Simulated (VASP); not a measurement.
# BN (P6_3/mmc) in VASP: notebook, part 2 of 2

VASP 6.6.1. Earlier steps stand in the parts before.

## 4. Relaxation of shape and atoms at fixed volume, PBE+D3(BJ) (8.19 Å³/atom)

The input, INCAR:

```
ALGO     = Normal         # electronic algorithm
EDIFF    = 1E-7           # SCF threshold, eV
EDIFFG   = -0.01          # ionic threshold
ENCUT    = 600            # plane-wave cutoff, eV
GGA      = PE             # functional
GGA_COMPAT= False        
IBRION   = 2              # ionic algorithm
ISIF     = 4              # what is computed and relaxed
ISMEAR   = 0              # smearing method
IVDW     = 12             # dispersion correction
LASPH    = True           # aspherical terms in the spheres
LCHARG   = False          # write CHGCAR
LREAL    = False          # projectors in reciprocal space
LWAVE    = False          # write WAVECAR
NELM     = 120            # most SCF steps
NELMIN   = 4            
NSW      = 50             # ionic steps
PREC     = Accurate       # precision mode
SIGMA    = 0.02           # smearing width, eV
```

The input, KPOINTS:

```
k-points
0
Gamma
  12 12 4
```

The input, POSCAR:

```
BN
1.0
    2.4743228900      0.0000000000      0.0000000000
   -1.2371614450      2.1428264799      0.0000000000
    0.0000000000      0.0000000000      6.1798744520
B N
2 2
Direct
    0.3333333333      0.6666666667      0.2500000000
    0.6666666667      0.3333333333      0.7500000000
    0.3333333333      0.6666666667      0.7500000000
    0.6666666667      0.3333333333      0.2500000000
```

Potentials or basis: VASP PAW PBE potentials, release 64 (B, N).

On the command line:

```console
cat potpaw_PBE.64/B/POTCAR potpaw_PBE.64/N/POTCAR > POTCAR
mpirun -np 1 vasp_std > vasp.out
```

OUTCAR:

```text
EDIFF = 1E-7
   EDIFFG = -0.01
   ENCUT = 600
   GGA = PE
   IBRION = 2
   ISIF = 4
   ISMEAR = 0
   IVDW = 12
   LASPH = True
   LREAL = False
   NELM = 120
   NELMIN = 4
   NSW = 50
   PREC = Accurate
 IVDW          = 12

 ion  position               nearest neighbor table
   1  0.333  0.667  0.250-   4 1.43   4 1.43   4 1.43
   2  0.667  0.333  0.750-   3 1.43   3 1.43   3 1.43
   3  0.333  0.667  0.750-   2 1.43   2 1.43   2 1.43
   4  0.667  0.333  0.250-   1 1.43   1 1.43   1 1.43

  LATTYP: Found a hexagonal cell.
 ALAT       =     2.4743228900
 C/A-ratio  =     2.4976022640

  Lattice vectors:

 A1 = (   2.4743228900,   0.0000000000,   0.0000000000)
 A2 = (  -1.2371614450,   2.1428264799,   0.0000000000)
 A3 = (   0.0000000000,   0.0000000000,   6.1798744520)

Analysis of symmetry for initial positions (statically):
=====================================================================
 Subroutine PRICEL returns:
 Original cell was already a primitive cell.

 Routine SETGRP: Setting up the symmetry group for a
 hexagonal supercell.
[... 268 lines left out ...]

 E-fermi :   3.2772     XC(G=0): -10.6865

 val. band max:        3.1604648553   @ k =   0.3333   0.2500   0.0000
 cond. band min:       7.2674927299   @ k =   0.5000  -0.0000   0.0000
 fundamental gap:      4.1070278746
 Fermi energy:         3.2772098724

 k-point     1 :       0.0000    0.0000    0.0000
  band No.  band energies     occupation
      1     -14.8999      2.00000
      2     -14.3324      2.00000
      3      -3.6312      2.00000
      4      -0.4088      2.00000
      5       1.7412      2.00000
      6       1.7412      2.00000
      7       1.8297      2.00000
      8       1.8297      2.00000
      9       9.0408      0.00000
     10      14.4698      0.00000
     11      14.6185      0.00000
     12      14.6185      0.00000
[... 331 lines left out ...]
 k-point    24 :       0.3333   -0.0000    0.2500
  band No.  band energies     occupation
      1     -12.8109      2.00000
      2     -12.5170      2.00000
      3      -3.8649      2.00000
      4      -3.7315      2.00000
      5      -0.5274      2.00000
      6      -0.4296      2.00000
      7      -0.4290      2.00000
      8       1.4324      2.00000
      9       9.8144      0.00000
     10      10.8513      0.00000
     11      12.5590      0.00000
     12      13.3370      0.00000

 [... further k-points ...]

------------------------ aborting loop because EDIFF is reached ----------------------------------------

 Edisp (eV)   -0.63244

 E8    (eV) :    -0.1870
[... 27 lines left out ...]
  FREE ENERGIE OF THE ION-ELECTRON SYSTEM (eV)
  ---------------------------------------------------
  free  energy   TOTEN  =       -35.6875579342 eV

  energy  without entropy=      -35.6875579342  energy(sigma->0) =      -35.68755793

 reached required accuracy - stopping structural energy minimisation
```

CONTCAR:

```text
BN
   1.00000000000000
     2.4981627720043420    0.0000000000000000    0.0000000000000000
    -1.2490813860021710    2.1634724233385634   -0.0000000000000000
     0.0000000000000000   -0.0000000000000000    6.0624885804024675
  B               N
     2     2
Direct
     0.3333333332999970    0.6666666667000030    0.2500000000000000
     0.6666666667000030    0.3333333332999970    0.7500000000000000
     0.3333333332999970    0.6666666667000030    0.7500000000000000
     0.6666666667000030    0.3333333332999970    0.2500000000000000

  0.00000000E+00  0.00000000E+00  0.00000000E+00
  0.00000000E+00  0.00000000E+00  0.00000000E+00
  0.00000000E+00  0.00000000E+00  0.00000000E+00
  0.00000000E+00  0.00000000E+00  0.00000000E+00
```

Run time: 32 s. Hardware: 1 thread of Intel Xeon 8481C, shared host; peak memory 0.18 GiB.

What came out:

| Item | Value |
| --- | --- |
| Free energy | -35.6876 eV |
| Energy gained by relaxing | 6.3 meV/atom |
| Ionic steps | 3 |
| Pressure after relaxing | 3.9 GPa |
| Band gap on the k mesh | 4.11 eV (least direct gap 4.41 eV) |
| Dispersion energy per atom | -0.158 eV |

The path:
| step | energy change (eV) | largest force (eV/Å) | pressure (GPa) | volume (Å³) |
| --- | --- | --- | --- | --- |
| 1 | 0.0000 | 0.0000 | 11.32 | 32.77 |
| 2 | -0.0248 | 0.0000 | 3.01 | 32.77 |
| 3 | -0.0251 | 0.0000 | 3.85 | 32.77 |

Final structure:
```
CELL_PARAMETERS angstrom
2.49816 0.00000 0.00000
-1.24908 2.16347 0.00000
0.00000 0.00000 6.06249
ATOMIC_POSITIONS crystal
B 0.33333 0.66667 0.25000
B 0.66667 0.33333 0.75000
N 0.33333 0.66667 0.75000
N 0.66667 0.33333 0.25000
```

A k mesh can miss the band edges.

## 5. The runs side by side

| task | cell | gap on the mesh (eV) | pressure (GPa) |
| --- | --- | --- | --- |
| single point | a = 2.498, b = 2.498, c = 6.065 Å, angles 90.0, 90.0, 120.0°, 4 atoms | 4.11 | 4.0 |
| relaxation of shape and atoms at fixed volume | relaxed from a = 2.531, b = 2.531, c = 6.683 Å, angles 90.0, 90.0, 120.0°, 4 atoms | 4.30 | -1.0 |
| relaxation of shape and atoms at fixed volume | relaxed from a = 2.474, b = 2.474, c = 6.180 Å, angles 90.0, 90.0, 120.0°, 4 atoms | 4.11 | 3.9 |

Alike in all rows: level PBE+D3(BJ); potentials or basis VASP PAW PBE potentials, release 64 (B, N); no spin polarisation; k mesh 12 × 12 × 4; cutoff (eV) 600; smearing gaussian 0.02 eV.

Caveats: the cell stands under pressure (at least some runs).

Total energies depend on the potentials used, so only differences within one code and one set of settings carry meaning.
